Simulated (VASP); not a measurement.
Here is a VASP 6.6.1 calculation.

POSCAR

```
Rh
1.0
    2.7309790422      0.0000000000      0.0000000000
   -1.3654895211      2.3650972278      0.0000000000
    0.0000000000      0.0000000000      4.4284890000
Rh
2
Direct
    0.6666666667      0.3333333333      0.7500000000
    0.3333333333      0.6666666667      0.2500000000
```

INCAR.step1

```
PREC     = Accurate       # precision mode
ENCUT    = 520            # plane-wave cutoff, eV
ISMEAR   = 0              # smearing method
SIGMA    = 0.15           # smearing width, eV
LREAL    = F              # projectors in reciprocal space
LASPH    = T              # aspherical terms in the spheres
NELM     = 80             # most SCF steps
NBANDS   = 22             # bands
GGA      = PE             # functional
ALGO     = Normal         # electronic algorithm
EDIFF    = 1E-4           # SCF threshold, eV
LWAVE    = T              # write WAVECAR
LCHARG   = F              # write CHGCAR
```

INCAR.step2

```
PREC     = Accurate       # precision mode
ENCUT    = 520            # plane-wave cutoff, eV
EDIFF    = 1E-6           # SCF threshold, eV
ISMEAR   = 0              # smearing method
SIGMA    = 0.15           # smearing width, eV
LREAL    = F              # projectors in reciprocal space
LASPH    = T              # aspherical terms in the spheres
NELM     = 80             # most SCF steps
ALGO     = Normal         # electronic algorithm
ISIF     = 2              # what is computed and relaxed
LWAVE    = F              # write WAVECAR
LCHARG   = F              # write CHGCAR
METAGGA  = R2SCAN         # meta-GGA
LMIXTAU  = T            
NBANDS   = 22             # bands
ISTART   = 1
```

KPOINTS

```
Automatic mesh
0
Gamma
  24 24 12
```

Potentials or basis: VASP PAW PBE potentials, release 64 (Rh_pv).

Run with:

```console
$ cat potpaw_PBE.64/Rh_pv/POTCAR > POTCAR
$ cp INCAR.step1 INCAR
$ mpirun -np 1 vasp_std > vasp.out
$ cp INCAR.step2 INCAR
$ mpirun -np 1 vasp_std > vasp.out
```

Problem. What does it give for the band gap on the k mesh?

Solution. Zero (bands 15 and 16 overlap by 2.32 eV).

Problem. Predict the pressure.

Solution. -8.7 GPa.

Stress tensor (GPa, compression positive):
```
-8.15  0.00  0.00
 0.00 -8.15  0.00
 0.00  0.00 -9.66
```

Caveat: the cell stands under tension; the PAW data sets were made with another functional, which shifts forces and pressure a little.

Run time: the r2SCAN single point behind this (2 atoms in its input) took 8.1 min (wall time) on one MPI rank of Intel Xeon Platinum 8488C (Sapphire Rapids). The host was shared, so the time is rough.
